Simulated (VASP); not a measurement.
# BeSb (P-6m2) in VASP: single point with PBE

Aim: the single point of BeSb with PBE.

All numbers are computed with VASP 6.6.1; they aren't measurements. Logs are shortened: lines on timing, memory, paths and dates and some standing lists are left out, and cuts for length are marked.

### Step 1. The cell of the first run

The structure is hexagonal, space group P-6m2 (No. 187). The conventional cell has a = 3.145 Å, b = 3.145 Å, c = 4.320 Å, α = 90.00°, β = 90.00°, γ = 120.00°. Be (site symmetry -6m2) has 6 Sb at 2.82 Å and 6 Be at 3.15 Å within 3.7 Å. Within 3.7 Å of Sb (site symmetry -6m2) lie 6 Be at 2.82 Å and 6 Sb at 3.15 Å.

The cell was generated, and may not be a known phase.

### Step 2. Single point, PBE

The input, INCAR:

```
SYSTEM = BeSb
PREC = Accurate ; ENCUT = 600
EDIFF = 1E-6 ; ISMEAR = 0
SIGMA = 0.1 ; LREAL = .False.
LASPH = .True. ; NELM = 120
ALGO = Normal ; ISIF = 2
LWAVE = .False. ; LCHARG = .True.
GGA = PE ; LELF = .True.
LVHAR = .True. ; NBANDS = 10
GGA_COMPAT = .False.
```

The input, KPOINTS:

```
regular mesh
0
Gamma
  6 6 4
  0 0 0
```

The input, POSCAR:

```
BeSb
1.0
    3.1453129500      0.0000000000      0.0000000000
   -1.5726564700      2.7239209100      0.0000000000
    0.0000000000      0.0000000000      4.3202364800
Be Sb
1 1
Direct
    0.6666666700      0.3333333300      0.5000000000
    0.0000000000      0.0000000000      0.0000000000
```

Potentials or basis: VASP PAW PBE potentials, release 64 (Be, Sb).

The run is started by

```sh
cat potpaw_PBE.64/Be/POTCAR potpaw_PBE.64/Sb/POTCAR > POTCAR
mpirun -np 1 vasp_std > vasp.out
```

OUTCAR:

```text
SYSTEM = BeSb
   PREC = Accurate
   ENCUT = 600
   EDIFF = 1E-6
   ISMEAR = 0
   LREAL = .False.
   LASPH = .True.
   NELM = 120
   ISIF = 2
   GGA = PE

 ion  position               nearest neighbor table
   1  0.667  0.333  0.500-   2 2.82   2 2.82   2 2.82   2 2.82   2 2.82   2 2.82
   2  0.000  0.000  0.000-   1 2.82   1 2.82   1 2.82   1 2.82   1 2.82   1 2.82

  LATTYP: Found a hexagonal cell.
 ALAT       =     3.1453129500
 C/A-ratio  =     1.3735474176

  Lattice vectors:

 A1 = (   3.1453129500,   0.0000000000,   0.0000000000)
 A2 = (  -1.5726564700,   2.7239209100,   0.0000000000)
 A3 = (   0.0000000000,   0.0000000000,   4.3202364800)

Analysis of symmetry for initial positions (statically):
=====================================================================
 Subroutine PRICEL returns:
 Original cell was already a primitive cell.

 Routine SETGRP: Setting up the symmetry group for a
 hexagonal supercell.

 Subroutine GETGRP returns: Found 12 space group operations
 (whereof 12 operations were pure point group operations)
 out of a pool of 24 trial point group operations.

The static configuration has the point symmetry D_3h.

Analysis of symmetry for dynamics (positions and initial velocities):
=====================================================================
 Subroutine PRICEL returns:
 Original cell was already a primitive cell.

 Routine SETGRP: Setting up the symmetry group for a
 hexagonal supercell.

 Subroutine GETGRP returns: Found 12 space group operations
 (whereof 12 operations were pure point group operations)
 out of a pool of 24 trial point group operations.

The dynamic configuration has the point symmetry D_3h.

 Subroutine INISYM returns: Found 12 space group operations
 (whereof 12 operations are pure point group operations),
 and found     1 'primitive' translations

----------------------------------------------------------------------------------------

                                     Primitive cell

  volume of cell :      37.0140

  direct lattice vectors                    reciprocal lattice vectors
     3.145312950  0.000000000  0.000000000     0.317933387  0.183558927  0.000000000
    -1.572656470  2.723920910  0.000000000     0.000000000  0.367117854  0.000000000
     0.000000000  0.000000000  4.320236480     0.000000000  0.000000000  0.231468811

  length of vectors
     3.145312950  3.145312941  4.320236480     0.367117853  0.367117854  0.231468811

  position of ions in fractional coordinates (direct lattice)
[... 81 lines left out ...]
   ISIF   =      2    stress and relaxation
   ISYM   =      2    0-nonsym 1-usesym 2-fastsym
   POTIM  = 0.5000    time-step for ionic-motion
   TEBEG  =    0.0;   TEEND  =   0.0 temperature during run
   PSTRESS=    0.0 pullay stress
   NELECT =       7.0000    total number of electrons
   NUPDOWN=      -1.0000    fix difference up-down
   EMIN   =  10.00;   EMAX   =-10.00  energy-range for DOS
   EFERMI =   0.00;   METHOD = LEGACY
   ISMEAR =     0;   SIGMA  =   0.10  broadening in eV -4-tet -1-fermi 0-gaus
   EFERMI_NEDOS =   21; number of points for ismear=-14 and -15
   IALGO  =     38    algorithm
   IMIX   =      4    mixing-type and parameters
     AMIX     =   0.40;   BMIX     =  1.00
     AMIX_MAG =   1.60;   BMIX_MAG =  1.00
  volume/ion in A,a.u.               =      18.51       124.89
  Fermi-wavevector in a.u.,A,eV,Ry     =   0.939692  1.775760 12.014232  0.883021
  Thomas-Fermi vector in A             =   2.067029
   LORBIT       =      0    0 simple, 1 ext, 2 COOP (PROOUT), +10 PAW based schemes
   GGA     = PE    functional components
   LHFCALC =     F    Hartree Fock is set to
   AEXX    =    0.0000 exact exchange contribution
   IVDW    =     0    specifies the selected vdW correction
   LEPSILON=     F    determine dielectric tensor
   LRPA    =     F    only Hartree local field effects (RPA)
 non-spin polarized calculation
 Gauss-broadening in eV      SIGMA  =   0.10
  energy-cutoff  :      600.00
  volume of cell :       37.01
 maximum number of plane-waves:      1265
 NGX is ok and might be reduce to    28

 number of electron       7.0000000 magnetization

 Free energy of the ion-electron system (eV)
  ---------------------------------------------------
  ext. energy  EPLUGINS =         0.00000000
  ---------------------------------------------------
  free energy    TOTEN  =        -6.33017804 eV

  energy without entropy =       -6.32803088  energy(sigma->0) =       -6.32910446

 E-fermi :   7.9799     XC(G=0): -10.1273

 val. band max:        7.4312387286   @ k =   0.3333  -0.0000   0.0000
 cond. band min:       8.0104410535   @ k =   0.1667   0.1667   0.0000
 fundamental gap:      0.5792023249
 Fermi energy:         7.9799363787

 k-point     1 :       0.0000    0.0000    0.0000
  band No.  band energies     occupation
      1      -5.1983      2.00000
      2       3.3308      2.00000
      3       5.7020      2.00000
      4      12.8756      0.00000
      5      12.8756      0.00000
      6      15.3886      0.00000
      7      15.3886      0.00000
      8      17.7442      0.00000
      9      18.7244      0.00000
     10      18.7909      0.00000
[... 248 lines left out ...]
 k-point    21 :       0.3333    0.3333    0.5000
  band No.  band energies     occupation
      1       0.6367      2.00000
      2       3.3288      2.00000
      3       4.2914      2.00000
      4       4.7722      2.00000
      5       7.2469      2.00000
      6       7.3006      2.00000
      7      15.8945      0.00000
      8      17.0982      0.00000
      9      20.5972      0.00000
     10      21.4833      0.00000

------------------------ aborting loop because EDIFF is reached ----------------------------------------

  FORCE on cell =-STRESS in cart. coord.  units (eV):
  Direction    XX          YY          ZZ          XY          YZ          ZX
  --------------------------------------------------------------------------------------
  -------------------------------------------------------------------------------------
  Total        1.8642498      1.8642498     -1.6043706      0.0000000     -0.0000000     -0.0000000
  in kB       80.6954048     80.6954043    -69.4463469      0.0000001     -0.0000000     -0.0000000
  external PRESSURE =      30.6481541 kB  Pullay stress =       0.0000000 kB

 VOLUME and BASIS-vectors are now :
 -----------------------------------------------------------------------------
  energy-cutoff  :      600.00
  volume of cell :       37.01
      direct lattice vectors                 reciprocal lattice vectors
     3.145312950  0.000000000  0.000000000     0.317933387  0.183558927  0.000000000
    -1.572656470  2.723920910  0.000000000     0.000000000  0.367117854  0.000000000
     0.000000000  0.000000000  4.320236480     0.000000000  0.000000000  0.231468811

 POSITION                                       TOTAL-FORCE (eV/Angst)
 -----------------------------------------------------------------------------------
      1.57266      0.90797      2.16012         0.000000      0.000000      0.000000
      0.00000      0.00000      0.00000        -0.000000     -0.000000      0.000000
 -----------------------------------------------------------------------------------
    total drift:                               -0.000000      0.000000     -0.000000

  FREE ENERGIE OF THE ION-ELECTRON SYSTEM (eV)
  ---------------------------------------------------
  free  energy   TOTEN  =        -6.3301780416 eV

  energy  without entropy=       -6.3280308834  energy(sigma->0) =       -6.32910446
```

stdout:

```text
POSCAR found type information on POSCAR BeSb
 POSCAR found :  2 types and       2 ions
 scaLAPACK will be used
 LDA part: xc-table for (Slater+PW92), standard interpolation
 POSCAR, INCAR and KPOINTS ok, starting setup
 FFT: planning ... GRIDC
 FFT: planning ... GRID_SOFT
 FFT: planning ... GRID
 WAVECAR not read
 entering main loop
```

Wall time 13 s (1 thread of Intel Xeon (Emerald Rapids), shared host); peak memory 0.17 GiB.

Results:

- Free energy: -6.3302 eV
- Pressure: 3.1 GPa
- Band gap on the k mesh: zero (an odd number of electrons rules out a gap without spin polarisation)

Stress tensor (GPa, compression positive):
```
 8.07  0.00  0.00
 0.00  8.07  0.00
 0.00  0.00 -6.94
```

Caveat: the k points lie up to 0.38 Å⁻¹ apart, too coarse for converged energies and pressures of a metal; spin-orbit coupling is left out, which moves the levels of the heavy elements; an odd number of electrons without spin polarisation forces a metal; a magnetic or distorted state may lie lower.

The gap in the log of VASP goes by the Fermi energy; the results here count the filled bands.